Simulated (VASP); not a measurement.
# InAs (Fm-3m) in VASP: a series of runs

InAs is run at these levels: r2SCAN; tasks: single point.

Everything below comes from runs of VASP 6.6.1. Logs are shortened: lines on timing, memory, paths and dates and some standing lists are left out, and cuts for length are marked.

## Step 1: The cell of the first run

Symmetry: Fm-3m, No. 225, cubic system. Conventional cell: a = 5.278 Å, b = 5.278 Å, c = 5.278 Å, α = 90.00°, β = 90.00°, γ = 90.00°. In (site symmetry m-3m) has 6 As at 2.64 Å within 3.5 Å. Within 3.5 Å of As (site symmetry m-3m) lie 6 In at 2.64 Å.

## Step 2: Single point, r2SCAN (18.37 Å³/atom)

Input file POSCAR:

```
InAs
1.0
    0.0000000000      2.6387811514      2.6387811514
    2.6387811514      0.0000000000      2.6387811514
    2.6387811514      2.6387811514      0.0000000000
In As
1 1
Direct
    0.5000000000      0.5000000000      0.5000000000
    0.0000000000      0.0000000000      0.0000000000
```

Input file INCAR.step1:

```
PREC = Accurate
ENCUT = 520
ISMEAR = 0
SIGMA = 0.05
LREAL = F
LASPH = T
NELM = 100
NBANDS = 16
GGA = PE
ALGO = Normal
EDIFF = 1E-4
LWAVE = T
LCHARG = F
```

Input file INCAR.step2:

```
PREC = Accurate
ENCUT = 520
EDIFF = 1E-6
ISMEAR = 0
SIGMA = 0.05
LREAL = F
LASPH = T
NELM = 100
ALGO = Normal
ISIF = 2
LWAVE = F
LCHARG = T
METAGGA = R2SCAN
LMIXTAU = T
LELF = T
LVHAR = T
NBANDS = 16
ISTART = 1
```

Input file KPOINTS:

```
regular mesh
0
Gamma
  14 14 14
```

Potentials or basis: VASP PAW PBE potentials, release 64 (In_d, As).

The run is started by

```
$ cat potpaw_PBE.64/In_d/POTCAR potpaw_PBE.64/As/POTCAR > POTCAR
$ cp INCAR.step1 INCAR
$ mpirun -np 1 vasp_std > vasp.out
$ cp INCAR.step2 INCAR
$ mpirun -np 1 vasp_std > vasp.out
```

OUTCAR:

```text
PREC = Accurate
   ENCUT = 520
   EDIFF = 1E-6
   ISMEAR = 0
   LREAL = F
   LASPH = T
   NELM = 100
   ISIF = 2
   METAGGA = R2SCAN
   ISTART = 1

 ion  position               nearest neighbor table
   1  0.500  0.500  0.500-   2 2.64   2 2.64   2 2.64   2 2.64   2 2.64   2 2.64
   2  0.000  0.000  0.000-   1 2.64   1 2.64   1 2.64   1 2.64   1 2.64   1 2.64

  LATTYP: Found a face centered cubic cell.
 ALAT       =     5.2775623028

  Lattice vectors:

 A1 = (   0.0000000000,   2.6387811514,   2.6387811514)
 A2 = (   2.6387811514,   0.0000000000,   2.6387811514)
 A3 = (   2.6387811514,   2.6387811514,   0.0000000000)

Analysis of symmetry for initial positions (statically):
=====================================================================
 Subroutine PRICEL returns:
 Original cell was already a primitive cell.

 Routine SETGRP: Setting up the symmetry group for a
 face centered cubic supercell.

 Subroutine GETGRP returns: Found 48 space group operations
 (whereof 48 operations were pure point group operations)
 out of a pool of 48 trial point group operations.

The static configuration has the point symmetry O_h .

Analysis of symmetry for dynamics (positions and initial velocities):
=====================================================================
 Subroutine PRICEL returns:
 Original cell was already a primitive cell.

 Routine SETGRP: Setting up the symmetry group for a
 face centered cubic supercell.

 Subroutine GETGRP returns: Found 48 space group operations
 (whereof 48 operations were pure point group operations)
 out of a pool of 48 trial point group operations.

The dynamic configuration has the point symmetry O_h .

 Subroutine INISYM returns: Found 48 space group operations
 (whereof 48 operations are pure point group operations),
 and found     1 'primitive' translations

----------------------------------------------------------------------------------------

                                     Primitive cell

  volume of cell :      36.7485

  direct lattice vectors                    reciprocal lattice vectors
     0.000000000  2.638781151  2.638781151    -0.189481420  0.189481420  0.189481420
     2.638781151  0.000000000  2.638781151     0.189481420 -0.189481420  0.189481420
     2.638781151  2.638781151  0.000000000     0.189481420  0.189481420 -0.189481420

  length of vectors
[... 81 lines left out ...]
   NELM   =    100;   NELMIN=  2; NELMDL=  0     # of ELM steps
   EDIFF  = 0.1E-05   stopping-criterion for ELM
   LREAL  =      F    real-space projection
   EDIFFG = 0.1E-04   stopping-criterion for IOM
   NSW    =      0    number of steps for IOM
   IBRION =     -1    ionic relax: 0-MD 1-quasi-New 2-CG
   NFREE  =      0    steps in history (QN), initial steepest desc. (CG)
   ISIF   =      2    stress and relaxation
   ISYM   =      2    0-nonsym 1-usesym 2-fastsym
   POTIM  = 0.5000    time-step for ionic-motion
   TEBEG  =    0.0;   TEEND  =   0.0 temperature during run
   PSTRESS=    0.0 pullay stress
   NELECT =      18.0000    total number of electrons
   NUPDOWN=      -1.0000    fix difference up-down
   EMIN   =  10.00;   EMAX   =-10.00  energy-range for DOS
   EFERMI =   0.00;   METHOD = LEGACY
   ISMEAR =     0;   SIGMA  =   0.05  broadening in eV -4-tet -1-fermi 0-gaus
   EFERMI_NEDOS =   21; number of points for ismear=-14 and -15
   IALGO  =     38    algorithm
   IMIX   =      4    mixing-type and parameters
     AMIX     =   0.40;   BMIX     =  1.00
     AMIX_MAG =   1.60;   BMIX_MAG =  1.00
  volume/ion in A,a.u.               =      18.37       124.00
  Fermi-wavevector in a.u.,A,eV,Ry     =   1.290483  2.438659 22.658414  1.665346
  Thomas-Fermi vector in A             =   2.422312
   LORBIT       =      0    0 simple, 1 ext, 2 COOP (PROOUT), +10 PAW based schemes
   METAGGA = R2SCAN    functional components
   LHFCALC =     F    Hartree Fock is set to
   AEXX    =    0.0000 exact exchange contribution
   IVDW    =     0    specifies the selected vdW correction
   LEPSILON=     F    determine dielectric tensor
   LRPA    =     F    only Hartree local field effects (RPA)
 non-spin polarized calculation
 Gauss-broadening in eV      SIGMA  =   0.05
  energy-cutoff  :      520.00
  volume of cell :       36.75
 maximum number of plane-waves:      1006
   NGX = 13   NGY = 13   NGZ = 13

 number of electron      17.9999991 magnetization

 Free energy of the ion-electron system (eV)
  ---------------------------------------------------
  ext. energy  EPLUGINS =         0.00000000
  ---------------------------------------------------
  free energy    TOTEN  =       -36.93405553 eV

  energy without entropy =      -36.93295355  energy(sigma->0) =      -36.93350454

 E-fermi :   9.0454     XC(G=0): -12.0058

 val. band max:        9.0166678728   @ k =   0.3571   0.1429   0.0714
 cond. band min:       9.0602554754   @ k =  -0.4286   0.3571   0.0000
 fundamental gap:      0.0435876026
 Fermi energy:         9.0454037364

 k-point     1 :       0.0000    0.0000    0.0000
  band No.  band energies     occupation
      1      -6.2975      2.00000
      2      -6.2975      2.00000
      3      -6.2437      2.00000
      4      -6.2437      2.00000
      5      -6.2437      2.00000
      6      -5.6676      2.00000
[... 433 lines left out ...]
      3      -6.2699      2.00000
      4      -6.1873      2.00000
      5      -6.1606      2.00000
      6      -4.4305      2.00000
[... 8 lines left out ...]
     15      20.4967      0.00000
     16      20.7253      0.00000

 [... further k-points ...]

------------------------ aborting loop because EDIFF is reached ----------------------------------------

  FORCE on cell =-STRESS in cart. coord.  units (eV):
  Direction    XX          YY          ZZ          XY          YZ          ZX
  --------------------------------------------------------------------------------------
  -------------------------------------------------------------------------------------
  Total        6.3365475      6.3365475      6.3365475      0.0000000      0.0000000     -0.0000000
  in kB      276.2632766    276.2632766    276.2632766      0.0000000      0.0000000     -0.0000000
  external PRESSURE =     276.2632766 kB  Pullay stress =       0.0000000 kB

 VOLUME and BASIS-vectors are now :
 -----------------------------------------------------------------------------
  energy-cutoff  :      520.00
  volume of cell :       36.75
      direct lattice vectors                 reciprocal lattice vectors
     0.000000000  2.638781151  2.638781151    -0.189481420  0.189481420  0.189481420
     2.638781151  0.000000000  2.638781151     0.189481420 -0.189481420  0.189481420
     2.638781151  2.638781151  0.000000000     0.189481420  0.189481420 -0.189481420

 POSITION                                       TOTAL-FORCE (eV/Angst)
 -----------------------------------------------------------------------------------
      2.63878      2.63878      2.63878        -0.000000     -0.000000     -0.000000
      0.00000      0.00000      0.00000         0.000000      0.000000      0.000000
 -----------------------------------------------------------------------------------
    total drift:                                0.000000      0.000000      0.000000

  FREE ENERGIE OF THE ION-ELECTRON SYSTEM (eV)
  ---------------------------------------------------
  free  energy   TOTEN  =       -36.9340555318 eV

  energy  without entropy=      -36.9329535543  energy(sigma->0) =      -36.93350454
```

OUTCAR.step1:

```text
PREC = Accurate
   ENCUT = 520
   ISMEAR = 0
   LREAL = F
   LASPH = T
[... 676 lines left out ...]
 -----------------------------------------------------------------------------------
      2.63878      2.63878      2.63878         0.000000      0.000000      0.000000
      0.00000      0.00000      0.00000        -0.000000     -0.000000      0.000000
 -----------------------------------------------------------------------------------
    total drift:                                0.000000      0.000000      0.000000

  FREE ENERGIE OF THE ION-ELECTRON SYSTEM (eV)
  ---------------------------------------------------
  free  energy   TOTEN  =        -6.5415011422 eV

  energy  without entropy=       -6.5400275755  energy(sigma->0) =       -6.54076436
```

It took 94 s on 1 thread of Intel Xeon 6975P-C (Granite Rapids), shared host; peak memory 0.2 GiB.

What came out:

* Free energy: -36.9341 eV
* Pressure: 27.6 GPa
* Band gap on the k mesh: zero (bands 9 and 10 overlap by 2.96 eV)

Caveat: the cell stands under pressure; the PAW data sets were made with another functional, which shifts forces and pressure a little; spin-orbit coupling is left out, which moves the levels of the heavy elements.

## Step 3: Single point, r2SCAN (20.21 Å³/atom)

This run uses another cell than the first one, of 20.21 Å³/atom.

Input file POSCAR:

```
InAs
1.0
    0.0000000000      2.7239613116      2.7239613116
    2.7239613116      0.0000000000      2.7239613116
    2.7239613116      2.7239613116      0.0000000000
In As
1 1
Direct
    0.5000000000      0.5000000000      0.5000000000
    0.0000000000      0.0000000000      0.0000000000
```

Input file INCAR.step1:

```
  PREC = Accurate
  ENCUT = 520
  ISMEAR = 0
  SIGMA = 0.05
  LREAL = F
  LASPH = T
  NELM = 60
  NBANDS = 16
  GGA = PE
  ALGO = Normal
  EDIFF = 1E-4
  LWAVE = T
  LCHARG = F
```

Input file INCAR.step2:

```
  PREC = Accurate
  ENCUT = 520
  EDIFF = 1E-6
  ISMEAR = 0
  SIGMA = 0.05
  LREAL = F
  LASPH = T
  NELM = 60
  ALGO = Normal
  ISIF = 2
  LWAVE = F
  LCHARG = T
  METAGGA = R2SCAN
  LMIXTAU = T
  LELF = T
  LVHAR = T
  NBANDS = 16
  ISTART = 1
```

KPOINTS is that of step 2.

Potentials or basis: VASP PAW PBE potentials, release 64 (In_d, As).

The run is started by

```
$ cat potpaw_PBE.64/In_d/POTCAR potpaw_PBE.64/As/POTCAR > POTCAR
$ cp INCAR.step1 INCAR
$ mpirun -np 1 vasp_std > vasp.out
$ cp INCAR.step2 INCAR
$ mpirun -np 1 vasp_std > vasp.out
```

It took 1.8 min on 1 thread of Intel Xeon 6975P-C (Granite Rapids), shared host; peak memory 0.22 GiB.

It converged, with:

```yaml
Free_energy: -37.3839 eV
Pressure: 12.7 GPa
Band_gap_on_the_k_mesh: zero (bands 9 and 10 overlap by 3.03 eV)
```

Levels at points of the mesh, in eV from the Fermi level:
| k point | band 5 | band 6 | band 7 | band 8 | band 9 | band 10 | band 11 | band 12 | band 13 | band 14 |
| --- | --- | --- | --- | --- | --- | --- | --- | --- | --- | --- |
| (0.00, 0.00, 0.00) | -15.05 | -13.81 | -0.33 | -0.33 | -0.33 | 1.18 | 7.81 | 7.81 | 7.81 | 9.02 |
| (0.50, 0.00, 0.00) | -14.95 | -11.52 | -7.58 | 0.24 | 0.24 | 2.80 | 3.65 | 3.65 | 6.08 | 12.63 |
| (0.50, 0.50, 0.00) | -14.91 | -10.02 | -5.89 | -2.88 | -2.88 | -2.57 | 4.04 | 11.38 | 11.38 | 12.44 |

Caveat: the cell stands under pressure; the PAW data sets were made with another functional, which shifts forces and pressure a little; spin-orbit coupling is left out, which moves the levels of the heavy elements.

## Step 4: Single point, r2SCAN (21.13 Å³/atom)

This run uses another cell than the first one, of 21.13 Å³/atom.

Input file POSCAR:

```
InAs
1.0
    0.0000000000      2.7646234454      2.7646234454
    2.7646234454      0.0000000000      2.7646234454
    2.7646234454      2.7646234454      0.0000000000
In As
1 1
Direct
    0.5000000000      0.5000000000      0.5000000000
    0.0000000000      0.0000000000      0.0000000000
```

Input file INCAR.step1:

```
SYSTEM = InAs
PREC     = Accurate       ! precision mode
ENCUT    = 520            ! plane-wave cutoff, eV
ISMEAR   = 0              ! smearing method
SIGMA    = 0.05           ! smearing width, eV
LREAL    = .False.        ! projectors in reciprocal space
LASPH    = .True.         ! aspherical terms in the spheres
NELM     = 80             ! most SCF steps
NBANDS   = 16             ! bands
GGA      = PE             ! functional
ALGO     = Normal         ! electronic algorithm
EDIFF    = 1E-4           ! SCF threshold, eV
LWAVE    = .True.         ! write WAVECAR
LCHARG   = .False.        ! write CHGCAR
```

Input file INCAR.step2:

```
SYSTEM = InAs
PREC     = Accurate       ! precision mode
ENCUT    = 520            ! plane-wave cutoff, eV
EDIFF    = 1E-6           ! SCF threshold, eV
ISMEAR   = 0              ! smearing method
SIGMA    = 0.05           ! smearing width, eV
LREAL    = .False.        ! projectors in reciprocal space
LASPH    = .True.         ! aspherical terms in the spheres
NELM     = 80             ! most SCF steps
ALGO     = Normal         ! electronic algorithm
ISIF     = 2              ! what is computed and relaxed
LWAVE    = .False.        ! write WAVECAR
LCHARG   = .True.         ! write CHGCAR
METAGGA  = R2SCAN         ! meta-GGA
LMIXTAU  = .True.       
LELF     = .True.         ! ELF
LVHAR    = .True.       
NBANDS   = 16             ! bands
ISTART   = 1
```

Input file KPOINTS:

```
Automatic mesh
0
Gamma
  14 14 14
  0 0 0
```

Potentials or basis: VASP PAW PBE potentials, release 64 (In_d, As).

The run is started by

```
$ cat potpaw_PBE.64/In_d/POTCAR potpaw_PBE.64/As/POTCAR > POTCAR
$ cp INCAR.step1 INCAR
$ mpirun -np 1 vasp_std > vasp.out
$ cp INCAR.step2 INCAR
$ mpirun -np 1 vasp_std > vasp.out
```

OUTCAR:

```text
SYSTEM = InAs
   PREC = Accurate
   ENCUT = 520
   EDIFF = 1E-6
   ISMEAR = 0
   LREAL = .False.
   LASPH = .True.
   NELM = 80
   ISIF = 2
   METAGGA = R2SCAN
   ISTART = 1

 ion  position               nearest neighbor table
   1  0.500  0.500  0.500-   2 2.76   2 2.76   2 2.76   2 2.76   2 2.76   2 2.76
   2  0.000  0.000  0.000-   1 2.76   1 2.76   1 2.76   1 2.76   1 2.76   1 2.76

  LATTYP: Found a face centered cubic cell.
 ALAT       =     5.5292468908

  Lattice vectors:

 A1 = (   0.0000000000,   2.7646234454,   2.7646234454)
 A2 = (   2.7646234454,   0.0000000000,   2.7646234454)
 A3 = (   2.7646234454,   2.7646234454,   0.0000000000)

Analysis of symmetry for initial positions (statically):
=====================================================================
 Subroutine PRICEL returns:
 Original cell was already a primitive cell.

 Routine SETGRP: Setting up the symmetry group for a
 face centered cubic supercell.

 Subroutine GETGRP returns: Found 48 space group operations
 (whereof 48 operations were pure point group operations)
 out of a pool of 48 trial point group operations.

The static configuration has the point symmetry O_h .

Analysis of symmetry for dynamics (positions and initial velocities):
[... 161 lines left out ...]

 val. band max:        7.1029458703   @ k =   0.5000   0.3571   0.0714
 cond. band min:       7.1200124397   @ k =   0.3571   0.1429   0.0714
 fundamental gap:      0.0170665695
 Fermi energy:         7.1143541402

 k-point     1 :       0.0000    0.0000    0.0000
  band No.  band energies     occupation
      1      -7.8794      2.00000
      2      -7.8794      2.00000
      3      -7.8364      2.00000
      4      -7.8364      2.00000
      5      -7.8364      2.00000
      6      -6.3068      2.00000
[... 433 lines left out ...]
      3      -7.8503      2.00000
      4      -7.7974      2.00000
      5      -7.7838      2.00000
      6      -5.3002      2.00000
[... 8 lines left out ...]
     15      18.0555      0.00000
     16      18.3004      0.00000

 [... further k-points ...]

------------------------ aborting loop because EDIFF is reached ----------------------------------------

  FORCE on cell =-STRESS in cart. coord.  units (eV):
  Direction    XX          YY          ZZ          XY          YZ          ZX
  --------------------------------------------------------------------------------------
  -------------------------------------------------------------------------------------
  Total        1.9727079      1.9727079      1.9727079     -0.0000000     -0.0000000      0.0000000
  in kB       74.7886004     74.7886004     74.7886004     -0.0000000     -0.0000000      0.0000000
  external PRESSURE =      74.7886004 kB  Pullay stress =       0.0000000 kB

 VOLUME and BASIS-vectors are now :
 -----------------------------------------------------------------------------
  energy-cutoff  :      520.00
  volume of cell :       42.26
      direct lattice vectors                 reciprocal lattice vectors
     0.000000000  2.764623445  2.764623445    -0.180856457  0.180856457  0.180856457
     2.764623445  0.000000000  2.764623445     0.180856457 -0.180856457  0.180856457
     2.764623445  2.764623445  0.000000000     0.180856457  0.180856457 -0.180856457

 POSITION                                       TOTAL-FORCE (eV/Angst)
 -----------------------------------------------------------------------------------
      2.76462      2.76462      2.76462        -0.000000      0.000000      0.000000
      0.00000      0.00000      0.00000         0.000000     -0.000000     -0.000000
 -----------------------------------------------------------------------------------
    total drift:                                0.000000      0.000000      0.000000

  FREE ENERGIE OF THE ION-ELECTRON SYSTEM (eV)
  ---------------------------------------------------
  free  energy   TOTEN  =       -37.4988728940 eV

  energy  without entropy=      -37.4972363909  energy(sigma->0) =      -37.49805464
```

OUTCAR.step1:

```text
SYSTEM = InAs
   PREC = Accurate
   ENCUT = 520
   ISMEAR = 0
   LREAL = .False.
   LASPH = .True.
[... 678 lines left out ...]
      2.76462      2.76462      2.76462        -0.000000      0.000000      0.000000
      0.00000      0.00000      0.00000         0.000000     -0.000000     -0.000000
 -----------------------------------------------------------------------------------
    total drift:                                0.000000      0.000000      0.000000

  FREE ENERGIE OF THE ION-ELECTRON SYSTEM (eV)
  ---------------------------------------------------
  free  energy   TOTEN  =        -7.1789622168 eV

  energy  without entropy=       -7.1771961948  energy(sigma->0) =       -7.17807921
```

OSZICAR.step1:

```text
N       E                     dE             d eps       ncg     rms          rms(c)
DAV:   1     0.103341693534E+03    0.10334E+03   -0.90511E+03  3344   0.139E+03
DAV:   2    -0.147791087464E+01   -0.10482E+03   -0.10071E+03  3584   0.300E+02
DAV:   3    -0.726552414434E+01   -0.57876E+01   -0.57191E+01  4416   0.663E+01
DAV:   4    -0.737975163816E+01   -0.11423E+00   -0.11420E+00  3864   0.992E+00
DAV:   5    -0.738412127733E+01   -0.43696E-02   -0.43696E-02  4848   0.180E+00    0.458E+00
DAV:   6    -0.719245205495E+01    0.19167E+00   -0.30621E-01  4848   0.108E+01    0.246E+00
DAV:   7    -0.717931977720E+01    0.13132E-01   -0.68454E-02  5160   0.283E+00    0.706E-01
DAV:   8    -0.717884922882E+01    0.47055E-03   -0.53117E-03  4480   0.102E+00    0.178E-01
DAV:   9    -0.717897109810E+01   -0.12187E-03   -0.50322E-04  4464   0.317E-01    0.991E-02
DAV:  10    -0.717896221685E+01    0.88813E-05   -0.24964E-05  2288   0.481E-02
   1 F= -.71789622E+01 E0= -.71780792E+01  d E =-.176602E-02
```

Wall time 1.8 min (1 thread of Intel Xeon 6975P-C (Granite Rapids), shared host); peak memory 0.22 GiB.

What came out:

```
Free energy            : -37.4989 eV
Pressure               : 7.5 GPa
Band gap on the k mesh : zero (bands 9 and 10 overlap by 3.05 eV)
```

Caveat: the cell stands under pressure; the PAW data sets were made with another functional, which shifts forces and pressure a little; spin-orbit coupling is left out, which moves the levels of the heavy elements.

## Step 5: Summary

| cell | gap on the mesh (eV) | pressure (GPa) |
| --- | --- | --- |
| a = 3.732 Å, angles 60.0°, 2 atoms | none | 27.6 |
| a = 3.852 Å, angles 60.0°, 2 atoms | none | 12.7 |
| a = 3.910 Å, angles 60.0°, 2 atoms | none | 7.5 |

Alike in all rows: task single point; level r2SCAN; potentials or basis VASP PAW PBE potentials, release 64 (In_d, As); no spin polarisation; k mesh 14 × 14 × 14; cutoff (eV) 520; smearing gaussian 0.05 eV.

Caveats: the cell stands under pressure; the PAW data sets were made with another functional, which shifts forces and pressure a little; spin-orbit coupling is left out, which moves the levels of the heavy elements.

Absolute energies hang on the potentials; compare differences alone.

The gap in the log of VASP goes by the Fermi energy; the results here count the filled bands.